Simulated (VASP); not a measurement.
# Mg2CdO3 (P-3m1) in VASP: single point with PBE

Aim: the single point of Mg2CdO3 with PBE.

Everything below comes from runs of VASP 6.6.1. Logs are shortened: lines on timing, memory, paths and dates and some standing lists are left out, and cuts for length are marked.

### Step 1. The cell of the first run

Symmetry: P-3m1, No. 164, trigonal system. Conventional cell: a = 3.118 Å, b = 3.118 Å, c = 7.786 Å, α = 90.00°, β = 90.00°, γ = 120.00°. Within 2.8 Å of Mg (site symmetry 3m) lie 6 O at 2.14 to 2.17 Å. Cd (site symmetry -3m) has 6 O at 2.35 Å and 6 Cd at 3.12 Å and 6 Mg at 3.23 Å within 3.3 Å. O (site symmetry -3m) has 6 Mg at 2.17 Å and 12 O at 2.98 to 3.12 Å within 3.2 Å. Within 2.8 Å of O (site symmetry 3m) lie 3 Mg at 2.14 Å and 3 Cd at 2.35 Å.

### Step 2. Single point, PBE

The input, INCAR:

```
SYSTEM = Mg2CdO3
PREC = Accurate
ENCUT = 840
EDIFF = 1E-6
ISMEAR = 0
SIGMA = 0.02
LREAL = .FALSE.
LASPH = .TRUE.
NELM = 120
ALGO = Normal
ISIF = 2
LWAVE = .FALSE.
LCHARG = .FALSE.
GGA = PE
NBANDS = 38
GGA_COMPAT = .FALSE.
```

The input, KPOINTS:

```
Automatic mesh
0
G
  12 12 4
  0 0 0
```

The input, POSCAR:

```
Mg2CdO3
1.0
    3.1180994436      0.0000000000      0.0000000000
   -1.5590497218      2.7003533297      0.0000000000
    0.0000000000      0.0000000000      7.7862967866
Mg Cd O
2 1 3
Direct
    0.3333333333      0.6666666667      0.6562638362
    0.6666666667      0.3333333333      0.3437361638
    0.0000000000      0.0000000000      0.0000000000
    0.0000000000      0.0000000000      0.5000000000
    0.3333333333      0.6666666667      0.1949676237
    0.6666666667      0.3333333333      0.8050323763
```

Potentials or basis: VASP PAW PBE potentials, release 64 (Mg_sv, Cd_sv_GW, O).

Run with:

```bash
$ cat potpaw_PBE.64/Mg_sv/POTCAR potpaw_PBE.64/Cd_sv_GW/POTCAR potpaw_PBE.64/O/POTCAR > POTCAR
$ mpirun -np 1 vasp_std > vasp.out
```

OUTCAR:

```text
SYSTEM = Mg2CdO3
   PREC = Accurate
   ENCUT = 840
   EDIFF = 1E-6
   ISMEAR = 0
   LREAL = .FALSE.
   LASPH = .TRUE.
   NELM = 120
   ISIF = 2
   GGA = PE

 ion  position               nearest neighbor table
   1  0.333  0.667  0.656-
   2  0.667  0.333  0.344-
   3  0.000  0.000  0.000-
   4  0.000  0.000  0.500-
   5  0.333  0.667  0.195-
   6  0.667  0.333  0.805-

  LATTYP: Found a hexagonal cell.
 ALAT       =     3.1180994436
 C/A-ratio  =     2.4971290773

  Lattice vectors:

 A1 = (   3.1180994436,   0.0000000000,   0.0000000000)
 A2 = (  -1.5590497218,   2.7003533297,   0.0000000000)
 A3 = (   0.0000000000,   0.0000000000,   7.7862967866)

Analysis of symmetry for initial positions (statically):
=====================================================================
 Subroutine PRICEL returns:
 Original cell was already a primitive cell.

 Routine SETGRP: Setting up the symmetry group for a
 hexagonal supercell.

 Subroutine GETGRP returns: Found 12 space group operations
 (whereof 12 operations were pure point group operations)
 out of a pool of 24 trial point group operations.

The static configuration has the point symmetry D_3d.

Analysis of symmetry for dynamics (positions and initial velocities):
=====================================================================
 Subroutine PRICEL returns:
 Original cell was already a primitive cell.

 Routine SETGRP: Setting up the symmetry group for a
 hexagonal supercell.

 Subroutine GETGRP returns: Found 12 space group operations
 (whereof 12 operations were pure point group operations)
 out of a pool of 24 trial point group operations.

The dynamic configuration has the point symmetry D_3d.

 Subroutine INISYM returns: Found 12 space group operations
 (whereof 12 operations are pure point group operations),
 and found     1 'primitive' translations

----------------------------------------------------------------------------------------

                                     Primitive cell

  volume of cell :      65.5604

  direct lattice vectors                    reciprocal lattice vectors
     3.118099444  0.000000000  0.000000000     0.320708181  0.185160954  0.000000000
    -1.559049722  2.700353330  0.000000000     0.000000000  0.370321909  0.000000000
     0.000000000  0.000000000  7.786296787     0.000000000  0.000000000  0.128430758

  length of vectors
     3.118099444  3.118099444  7.786296787     0.370321909  0.370321909  0.128430758

  position of ions in fractional coordinates (direct lattice)
     0.333333333  0.666666667  0.656263836
     0.666666667  0.333333333  0.343736164
     0.000000000  0.000000000  0.000000000
     0.000000000  0.000000000  0.500000000
     0.333333333  0.666666667  0.194967624
     0.666666667  0.333333333  0.805032376

  ion indices of the primitive-cell ions
   primitive index   ion index
                 1           1
                 2           2
                 3           3
                 4           4
                 5           5
                 6           6

----------------------------------------------------------------------------------------

 KPOINTS: Automatic mesh

Automatic generation of k-mesh.
 Grid dimensions read from file:
 generate k-points for:   12   12    4

 Generating k-lattice:

  Cartesian coordinates                     Fractional coordinates (reciprocal lattice)
     0.026725682  0.015430080  0.000000000     0.083333333 -0.000000000  0.000000000
     0.000000000  0.030860159  0.000000000     0.000000000  0.083333333  0.000000000
     0.000000000  0.000000000  0.032107690     0.000000000  0.000000000  0.250000000

  Length of vectors
     0.030860159  0.030860159  0.032107690

  Shift w.r.t. Gamma in fractional coordinates (k-lattice)
     0.000000000  0.000000000  0.000000000

 Subroutine IBZKPT returns following result:
 ===========================================

 Found     69 irreducible k-points:

 Following reciprocal coordinates:
            Coordinates               Weight
  0.000000  0.000000  0.000000      1.000000
  0.083333 -0.000000  0.000000      6.000000
  0.166667 -0.000000  0.000000      6.000000
  0.250000  0.000000  0.000000      6.000000
  0.333333 -0.000000  0.000000      6.000000
  0.416667 -0.000000  0.000000      6.000000
[... 16 lines left out ...]
  0.166667 -0.000000  0.250000      6.000000
  0.000000  0.166667  0.250000      6.000000
 [... further k-points ...]
   k-points           NKPTS =     69   k-points in BZ     NKDIM =     69   number of bands    NBANDS=     38
   number of dos      NEDOS =    301   number of ions     NIONS =      6
   total plane-waves  NPLWV =  72000
   dimension x,y,z NGX =    30 NGY =   30 NGZ =   80
   dimension x,y,z NGXF=    60 NGYF=   60 NGZF=  160
   ions per type =               2   1   3
   NGX,Y,Z   is equivalent  to a cutoff of  15.99, 15.99, 17.08 a.u.
   NGXF,Y,Z  is equivalent  to a cutoff of  31.99, 31.99, 34.16 a.u.
 SYSTEM =  Mg2CdO3
   PREC   = accura    normal or accurate (medium, high low for compatibility)
   ISTART =      0    job   : 0-new  1-cont  2-samecut
   ICHARG =      2    charge: 1-file 2-atom 10-const
   ISPIN  =      1    spin polarized calculation?
   LNONCOLLINEAR =      F non collinear calculations
   LSORBIT =      F    spin-orbit coupling
   LASPH  =      T    aspherical Exc in radial PAW
   ENCUT  =  840.0 eV  61.74 Ry    7.86 a.u.   7.37  7.37 18.40*2*pi/ulx,y,z
   NELM   =    120;   NELMIN=  2; NELMDL= -5     # of ELM steps
   EDIFF  = 0.1E-05   stopping-criterion for ELM
   LREAL  =      F    real-space projection
   EDIFFG = 0.1E-04   stopping-criterion for IOM
   NSW    =      0    number of steps for IOM
   IBRION =     -1    ionic relax: 0-MD 1-quasi-New 2-CG
   NFREE  =      0    steps in history (QN), initial steepest desc. (CG)
   ISIF   =      2    stress and relaxation
   ISYM   =      2    0-nonsym 1-usesym 2-fastsym
   POTIM  = 0.5000    time-step for ionic-motion
   TEBEG  =    0.0;   TEEND  =   0.0 temperature during run
   PSTRESS=    0.0 pullay stress
   NELECT =      58.0000    total number of electrons
   NUPDOWN=      -1.0000    fix difference up-down
   EMIN   =  10.00;   EMAX   =-10.00  energy-range for DOS
   EFERMI =   0.00;   METHOD = LEGACY
   ISMEAR =     0;   SIGMA  =   0.02  broadening in eV -4-tet -1-fermi 0-gaus
   EFERMI_NEDOS =   21; number of points for ismear=-14 and -15
   IALGO  =     38    algorithm
   IMIX   =      4    mixing-type and parameters
     AMIX     =   0.40;   BMIX     =  1.00
     AMIX_MAG =   1.60;   BMIX_MAG =  1.00
  volume/ion in A,a.u.               =      10.93        73.74
  Fermi-wavevector in a.u.,A,eV,Ry     =   1.571582  2.969859 33.604613  2.469869
  Thomas-Fermi vector in A             =   2.673144
   LORBIT       =      0    0 simple, 1 ext, 2 COOP (PROOUT), +10 PAW based schemes
   GGA     = PE    functional components
   LHFCALC =     F    Hartree Fock is set to
   AEXX    =    0.0000 exact exchange contribution
   IVDW    =     0    specifies the selected vdW correction
   LEPSILON=     F    determine dielectric tensor
   LRPA    =     F    only Hartree local field effects (RPA)
 non-spin polarized calculation
 Gauss-broadening in eV      SIGMA  =   0.02
  energy-cutoff  :      840.00
  volume of cell :       65.56
 maximum number of plane-waves:      3655
 NGX is ok and might be reduce to    30

 number of electron      58.0000019 magnetization

 Free energy of the ion-electron system (eV)
  ---------------------------------------------------
  ext. energy  EPLUGINS =         0.00000000
  ---------------------------------------------------
  free energy    TOTEN  =       -31.32057443 eV

  energy without entropy =      -31.32057443  energy(sigma->0) =      -31.32057443

 E-fermi :   3.5769     XC(G=0): -11.4281

 val. band max:        3.4555418210   @ k =   0.0000   0.0000   0.5000
 cond. band min:       5.3999773289   @ k =   0.0000   0.0000   0.0000
 fundamental gap:      1.9444355079
 Fermi energy:         3.5768647357

 k-point     1 :       0.0000    0.0000    0.0000
  band No.  band energies     occupation
      1     -96.8135      2.00000
      2     -69.1945      2.00000
      3     -69.1911      2.00000
      4     -57.9207      2.00000
      5     -57.9207      2.00000
      6     -57.8435      2.00000
[... 30 lines left out ...]
     37      18.5652      0.00000
     38      18.5652      0.00000

 k-point     2 :       0.0833   -0.0000    0.0000
  band No.  band energies     occupation
      1     -96.8134      2.00000
      2     -69.1942      2.00000
      3     -69.1910      2.00000
      4     -57.9227      2.00000
      5     -57.9212      2.00000
      6     -57.8433      2.00000
[... 30 lines left out ...]
     37      18.3769      0.00000
     38      18.5848      0.00000

 k-point     3 :       0.1667   -0.0000    0.0000
  band No.  band energies     occupation
      1     -96.8130      2.00000
      2     -69.1935      2.00000
      3     -69.1906      2.00000
      4     -57.9281      2.00000
      5     -57.9226      2.00000
      6     -57.8426      2.00000
[... 30 lines left out ...]
     37      17.1381      0.00000
     38      18.3505      0.00000

 k-point     4 :       0.2500    0.0000    0.0000
  band No.  band energies     occupation
      1     -96.8125      2.00000
      2     -69.1926      2.00000
      3     -69.1901      2.00000
      4     -57.9356      2.00000
      5     -57.9246      2.00000
      6     -57.8418      2.00000
[... 30 lines left out ...]
     37      16.1159      0.00000
     38      18.1381      0.00000
[... 703 lines left out ...]
      4     -57.9227      2.00000
      5     -57.9212      2.00000
      6     -57.8433      2.00000
[... 30 lines left out ...]
     37      18.2207      0.00000
     38      18.2734      0.00000

 k-point    23 :       0.1667   -0.0000    0.2500
  band No.  band energies     occupation
      1     -96.8130      2.00000
      2     -69.1935      2.00000
      3     -69.1906      2.00000
      4     -57.9281      2.00000
      5     -57.9226      2.00000
      6     -57.8426      2.00000
[... 30 lines left out ...]
     37      17.4845      0.00000
     38      18.2842      0.00000

 k-point    24 :       0.0000    0.1667    0.2500
  band No.  band energies     occupation
      1     -96.8130      2.00000
      2     -69.1935      2.00000
      3     -69.1906      2.00000
      4     -57.9281      2.00000
      5     -57.9226      2.00000
      6     -57.8426      2.00000
[... 30 lines left out ...]
     37      17.3033      0.00000
     38      18.3289      0.00000

 [... further k-points ...]

------------------------ aborting loop because EDIFF is reached ----------------------------------------

  FORCE on cell =-STRESS in cart. coord.  units (eV):
  Direction    XX          YY          ZZ          XY          YZ          ZX
  --------------------------------------------------------------------------------------
  -------------------------------------------------------------------------------------
  Total       -0.0373803     -0.0373803     -0.0372146      0.0000000     -0.0000000      0.0000000
  in kB       -0.9135060     -0.9135060     -0.9094586      0.0000000     -0.0000000      0.0000000
  external PRESSURE =      -0.9121569 kB  Pullay stress =       0.0000000 kB

 VOLUME and BASIS-vectors are now :
 -----------------------------------------------------------------------------
  energy-cutoff  :      840.00
  volume of cell :       65.56
      direct lattice vectors                 reciprocal lattice vectors
     3.118099444  0.000000000  0.000000000     0.320708181  0.185160954  0.000000000
    -1.559049722  2.700353330  0.000000000     0.000000000  0.370321909  0.000000000
     0.000000000  0.000000000  7.786296787     0.000000000  0.000000000  0.128430758

 POSITION                                       TOTAL-FORCE (eV/Angst)
 -----------------------------------------------------------------------------------
     -0.00000      1.80024      5.10986        -0.000000     -0.000000      0.000152
      1.55905      0.90012      2.67643         0.000000      0.000000     -0.000152
      0.00000      0.00000      0.00000         0.000000      0.000000      0.000000
      0.00000      0.00000      3.89315         0.000000      0.000000      0.000000
     -0.00000      1.80024      1.51808         0.000000     -0.000000     -0.014545
      1.55905      0.90012      6.26822         0.000000      0.000000      0.014545
 -----------------------------------------------------------------------------------
    total drift:                                0.000000     -0.000000     -0.000000

  FREE ENERGIE OF THE ION-ELECTRON SYSTEM (eV)
  ---------------------------------------------------
  free  energy   TOTEN  =       -31.3205744267 eV

  energy  without entropy=      -31.3205744267  energy(sigma->0) =      -31.32057443
```

Run time: 9.1 min. Hardware: 1 thread of AMD EPYC 7R43 (Zen 3), shared host; peak memory 0.46 GiB.

What came out:

| Property | Result |
| --- | --- |
| Free energy | -31.3206 eV |
| Pressure | -0.1 GPa |
| Largest force | 0.015 eV/Å |
| Band gap on the k mesh | 1.94 eV (least direct gap 2.09 eV) |

Forces in eV/Å, atoms in the order of the input:
```
Mg   0.000  0.000  0.000
Mg   0.000  0.000  0.000
Cd   0.000  0.000  0.000
O    0.000  0.000  0.000
O    0.000  0.000 -0.015
O    0.000  0.000  0.015
```

A k mesh can miss the band edges.
